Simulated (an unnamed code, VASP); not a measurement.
# Ti3Al in VASP and in the unnamed code

Contents of INCAR:

```
  PREC = Accurate
  ENCUT = 520
  EDIFF = 1E-6
  ISMEAR = 0
  SIGMA = 0.15
  LREAL = F
  LASPH = T
  NELM = 60
  ALGO = Fast
  ISIF = 2
  LWAVE = F
  LCHARG = F
  GGA = PE
  NBANDS = 28
```

Contents of KPOINTS:

```
Automatic mesh
0
Gamma
  15 15 6
```

File POSCAR:

```
Ti3Al
1.0
    2.9297375378      0.0000000000      0.0000000000
   -1.4648687689      2.5372271341      0.0000000000
    0.0000000000      0.0000000000      9.2315308735
Ti Al
3 1
Direct
    0.6666666667      0.3333333333      0.0000000000
    0.3333333333      0.6666666667      0.7667062293
    0.3333333333      0.6666666667      0.2332937707
    0.6666666667      0.3333333333      0.5000000000
```

Input for the unnamed code:

```yaml
crystal:
  lattice:
    - [2.9297375378, 0.0, 0.0]
    - [-1.4648687689, 2.5372271341, 0.0]
    - [0.0, 0.0, 9.2315308735]
  atoms:
    - { symbol: Ti, position: [0.6666666667, 0.3333333333, 0.0] }
    - { symbol: Ti, position: [0.3333333333, 0.6666666667, 0.7667062293] }
    - { symbol: Ti, position: [0.3333333333, 0.6666666667, 0.2332937707] }
    - { symbol: Al, position: [0.6666666667, 0.3333333333, 0.5] }
basis:
  ecutwfc: 520.0
kpoints:
  mp_grid: { grid: [15, 15, 6] }
hamiltonian:
  xc: pbe
  pseudopotentials: { kind: paw, paw: { folder: soft_1 } }
scf:
  occupations: { method: gaussian, width: 0.15 }
output:
  forces: true
  stress: true
  eigenvalues: true
```

Alike in both runs: task single point; functional PBE; k mesh 15 × 15 × 6; occupations gaussian, width 0.15 eV; no spin polarisation.

|  | VASP | unnamed code |
| --- | --- | --- |
| version | VASP 6.6.1 | unnamed code |
| potentials or method | VASP PAW PBE potentials, release 64 (Ti_sv, Al) | scalar-relativistic, plane waves, PAW |
| plane-wave cutoff (eV) | 520 | 520 |
| valence electrons in the cell | 39 | 39 |

VASP gave:

| Quantity | Value |
| --- | --- |
| gap on the k mesh at the Fermi level (eV) | none |
| pressure (GPa) | 1.3 |
| traceless stress, the component that is largest in VASP (GPa) | -0.19 |
| rms of the force components (eV/Å) | 0.503 |

Estimate the unnamed code's values.

gap on the k mesh at the Fermi level (eV): none; pressure (GPa): 1.5; traceless stress, the component that is largest in VASP (GPa): -0.22; rms of the force components (eV/Å): 0.508.

Atom by atom the forces differ by 0.004 eV/Å (rms over components). A gap of «none» marks a metal or a gap that the smearing closes.

Run times:

- unnamed code: 20 s of wall time on 2 threads of an Arm Neoverse N1, started by `dft run input.yaml --threads 2 --pin off --max-ram 4096MiB --backend cpu --events-out ev --progress --plain --runs-dir out`.

Each time is that of a single run on a host shared with other jobs, which can slow it. A run may also have computed things that aren't shown. The unnamed code was a development build. These times show the scale of the cost.
